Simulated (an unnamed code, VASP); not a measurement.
# Two plane-wave programs on SnTeSe

POSCAR

```
SnTeSe
1.0
    3.9516273362      0.0000000000      0.0000000000
   -1.9758136681      3.4567774338      0.0000000000
    0.0000000000      0.0000000000     30.3372957568
Sn Se Te
1 1 1
Direct
   -0.0010592094     -0.0021184188      0.2994177516
    0.3329058468      0.6658116936      0.3501846097
    0.6681533626      0.3363067252      0.2403912696
```

Contents of INCAR.step1:

```
PREC = Accurate ; ENCUT = 520
EDIFF = 1E-5 ; ISMEAR = -1
SIGMA = 0.02 ; LREAL = False
LASPH = True ; NELM = 60
ALGO = Normal ; ISIF = 2
LWAVE = True ; LCHARG = False
LDIPOL = True ; IDIPOL = 3
DIPOL = 0.5 0.5 0.297 ; GGA = PE
NBANDS = 20 ; KPAR = 2
```

File INCAR.step2:

```
PREC = Accurate ; ENCUT = 520
EDIFF = 1E-6 ; ISMEAR = -1
SIGMA = 0.02 ; LREAL = False
LASPH = True ; NELM = 60
ALGO = Normal ; ISIF = 2
LWAVE = False ; LCHARG = False
LDIPOL = True ; IDIPOL = 3
DIPOL = 0.5 0.5 0.297 ; GGA = PE
LHFCALC = True ; HFSCREEN = 0.2079
PRECFOCK = Normal ; ISTART = 1
NBANDS = 20 ; KPAR = 2
```

The input KPOINTS:

```
regular mesh
0
Gamma
  6 6 1
```

Input for the unnamed code:

```yaml
crystal:
  lattice:
    - [3.9516273362, 0.0, 0.0]
    - [-1.9758136681, 3.4567774338, 0.0]
    - [0.0, 0.0, 30.3372957568]
  atoms:
    - { symbol: Sn, position: [-0.0010592094, -0.0021184188, 0.2994177516] }
    - { symbol: Se, position: [0.3329058468, 0.6658116936, 0.3501846097] }
    - { symbol: Te, position: [0.6681533626, 0.3363067252, 0.2403912696] }
  periodic: [true, true, false]
kpoints:
  mp_grid: { grid: [6, 6, 1] }
  band_path:
    path: [[0.0, 0.0, 0.0], [0.5, 0.0, 0.0], [0.3333333333, 0.3333333333, 0.0]]
    npoints: 1
hamiltonian:
  xc: hse06
scf:
  occupations: { method: fermi_dirac, width: 0.02 }
  n_extra_bands: 4
output:
  forces: true
  stress: true
  eigenvalues: true
```

Change from the starting cell: uniaxial_x strain -1.0%.

Alike in both runs: task single point; functional HSE06; k mesh 6 × 6 × 1; occupations fermi-dirac, width 0.02 eV; no spin polarisation.

|  | VASP | unnamed code |
| --- | --- | --- |
| version | VASP 6.6.1 | unnamed code |
| potentials or method | VASP PAW PBE potentials, release 64 (Sn_d, Se, Te) | plane waves, PAW |
| plane-wave cutoff (eV) | 520 | 420 |
| valence electrons in the cell | 26 | 46 |

```tsv
	VASP	unnamed code	unnamed code less VASP
rms of the force components (eV/Å)	0.128	0.116	-0.0119
```

Atom by atom the forces differ by 0.012 eV/Å (rms over components). VASP's potentials hold 26 valence electrons a cell and the unnamed code's 46, so a difference there can come from the potentials and not from the codes. The unnamed code's warnings: stress exchange threshold loose, stress scf threshold loose.

Neither program's run includes spin-orbit coupling.

Run times:

|  | unnamed code | VASP |
| --- | --- | --- |
| wall time | 5.4 min | not given |
| run on | 4 threads | 2 cores (one MPI rank each) |
| processor | Arm Neoverse V2 | Intel Xeon Platinum 8259CL (Skylake/Cascade Lake) |
| launch command | `dft run input.yaml --threads 4 --pin off --max-ram 5529MiB --backend cpu --events-out ev --progress --plain --runs-dir out` | `mpirun -np 2 vasp_std > vasp.out` |

Each run was timed once on a shared host, so it is rough. A run may also have computed things that aren't shown. The unnamed code was a development build. These times show the scale of the cost.
